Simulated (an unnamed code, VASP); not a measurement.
## Bi2Te5 in VASP and in the unnamed code

```
Bi Te
1.0
     5.60158    0.00000    0.00000
    -2.80079    4.85111    0.00000
     0.00000    0.00000    8.59471
Bi Te
2 5
Direct
  0.33333 0.66667 0.50000
  0.66667 0.33333 0.50000
  0.37817 0.00000 0.00000
  0.00000 0.37817 0.00000
  0.62183 0.62183 0.00000
  0.00000 0.00000 0.67115
  0.00000 0.00000 0.32885
```

Alike in both runs: functional PBE; k mesh 3 × 3 × 2; occupations gaussian, width 0.2 eV; no spin polarisation.

The unnamed code relaxed the structure, and its values are those at the end. VASP's run is a single point on that final structure, the one shown.

|  | VASP | unnamed code |
| --- | --- | --- |
| version | VASP 6.6.1 | unnamed code |
| potentials or method | VASP PAW PBE potentials, release 64 (Bi_d, Te) | scalar-relativistic, plane waves, PAW |
| plane-wave cutoff (eV) | 520 | 420 |
| valence electrons in the cell | 60 | 110 |

```csv
,VASP,unnamed code,unnamed code less VASP
gap on the k mesh at the Fermi level (eV),none,none,-
pressure (GPa),-0.1,0.0,+0.06
rms of the force components (eV/Å),0.016,0.016,-0.0005
```

A gap of «none» marks a metal or a gap that the smearing closes. With one functional, cell and mesh, what is left measures potentials, basis and numerics. VASP's potentials hold 60 valence electrons a cell and the unnamed code's 110, so a difference there can come from the potentials and not from the codes.

The k mesh is coarse, so the values compare programs but aren't converged. Neither program's run includes spin-orbit coupling.

Time and hardware:

- unnamed code: 89 s of wall time on 1 thread of an AMD EPYC 7R43 (Zen 3), started by `dft run input.yaml --threads 1 --pin off --max-ram 2560MiB --backend cpu --events-out ev --progress --plain --runs-dir out`.

Each time is that of a single run on a host shared with other jobs, which can slow it. The unnamed code's time covers its whole relaxation, of 8 steps. The unnamed code was a development build. These times show the scale of the cost.
